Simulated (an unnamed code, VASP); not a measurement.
**Two plane-wave programs on Ga**

```xyz
4
Lattice="2.3108 -3.8729 0.0000 2.3108 3.8729 0.0000 0.0000 0.0000 4.5463" Properties=species:S:1:pos:R:3 pbc="T T T"
Ga    2.3108   -2.6662    0.3816
Ga    2.3108   -1.2067    2.6548
Ga    2.3108    2.6662    4.1647
Ga    2.3108    1.2067    1.8915
```

Alike in both runs: task single point; functional PBE; k mesh 8 × 8 × 7; occupations gaussian, width 0.2 eV; no spin polarisation.

```csv
,VASP,unnamed code
version,VASP 6.6.1,unnamed code
potentials or method,"VASP PAW PBE potentials, release 64 (Ga_d)","plane waves (420 eV) with PAW, scalar-relativistic"
plane-wave cutoff (eV),520,420
valence electrons in the cell,52,52
```

```tsv
	VASP	unnamed code	unnamed code less VASP
pressure (GPa)	0.1	0.0	-0.15
```

Time and hardware:

- unnamed code: 15 s of wall time on 1 thread of an Intel Xeon Platinum 8259CL (Skylake/Cascade Lake), started by `dft run input.yaml --threads 1 --pin off --max-ram 3584MiB --backend cpu --events-out ev --progress --plain --runs-dir out`.

Each time is that of a single run on a shared host, so it is rough. A time includes anything else that the run computed. The unnamed code was a development build.
